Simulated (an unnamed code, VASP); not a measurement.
## WF3 in VASP and in the unnamed code

```
W F
1.0
     4.25408    0.00000    0.00000
     0.00000    4.25408    0.00000
     0.00000    0.00000    2.50698
W F
1 3
Direct
  0.50000 0.50000 0.50000
  0.00000 0.50000 0.00000
  0.50000 0.00000 0.00000
  0.00000 0.00000 0.00000
```

Alike in both runs: functional PBE; k mesh 5 × 5 × 5; occupations gaussian, width 0.2 eV; no spin polarisation.

The unnamed code relaxed the structure, and its values are those at the end. VASP's run is a single point on that final structure, the one shown.

|  | VASP | unnamed code |
| --- | --- | --- |
| version | VASP 6.6.1 | unnamed code |
| potentials or method | VASP PAW PBE potentials, release 64 (W_sv, F) | scalar-relativistic, plane waves, PAW |
| plane-wave cutoff (eV) | 600 | 420 |
| valence electrons in the cell | 35 | 35 |

The unnamed code gave:

* gap on the k mesh at the Fermi level (eV): none
* pressure (GPa): 0.3

Problem. Which values does VASP return?

Solution. gap on the k mesh at the Fermi level (eV): none; pressure (GPa): 0.4.

A gap of «none» marks a metal or a gap that the smearing closes.

The k mesh is coarse, so the values compare programs but aren't converged. Spin-orbit coupling is off throughout.

Time and hardware:

- unnamed code: 14 s of wall time on 1 thread of an Intel Xeon 6975P-C (Granite Rapids), started by `dft run input.yaml --threads 1 --pin off --max-ram 2560MiB --backend cpu --events-out ev --progress --plain --runs-dir out`.

Each run was timed once on a shared host, so it is rough. The unnamed code's time covers its whole relaxation, of 15 steps. The unnamed code was a development build. These times show the scale of the cost.
